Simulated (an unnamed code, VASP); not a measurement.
## One calculation of ZnSi2N2, two programs

```
CELL_PARAMETERS angstrom
2.86950 0.00000 0.00000
-1.43475 2.48506 0.00000
0.00000 0.00000 9.39596
ATOMIC_POSITIONS crystal
Zn 0.00000 0.00000 0.00000
Si 0.33333 0.66667 0.75531
Si 0.66667 0.33333 0.24469
N 0.33333 0.66667 0.30922
N 0.66667 0.33333 0.69078
```

Change from the starting cell: species swapped into the YbMn2Sb2 type (P-3m1, No. 164).

Alike in both runs: task single point; functional PBE; k mesh 6 × 6 × 2; occupations gaussian, width 0.1 eV; collinear spin.

|  | VASP | unnamed code |
| --- | --- | --- |
| version | VASP 6.6.1 | unnamed code |
| potentials or method | VASP PAW PBE potentials, release 64 (Zn, Si, N) | scalar-relativistic, plane waves, PAW |
| plane-wave cutoff (eV) | 520 | 420 |
| valence electrons in the cell | 30 | 30 |

```csv
,VASP,unnamed code,unnamed code less VASP
gap on the k mesh at the Fermi level (eV),none,none,-
pressure (GPa),-0.1,-0.1,+0.03
"traceless stress, the component that is largest in VASP (GPa)",-0.02,0.05,+0.077
rms of the force components (eV/Å),0.020,0.005,-0.0154
net moment per atom (μB),0.00,0.00,0.000
```

Atom by atom the forces differ by 0.016 eV/Å (rms over components). A gap of «none» marks a metal or a gap that the smearing closes. The unnamed code's warnings: seeded moment not kept.

The k mesh is coarse, so the values compare programs but aren't converged.

How long it took:

- unnamed code: 5.8 s of wall time on 1 thread of an Intel Xeon at 2.7 GHz, started by `dft run input.yaml --threads 1 --pin off --max-ram 2560MiB --backend cpu --events-out ev --progress --plain --runs-dir out`.

Each run was timed once on a shared host, so it is rough. A time includes anything else that the run computed. The unnamed code was a development build. These times show the scale of the cost.
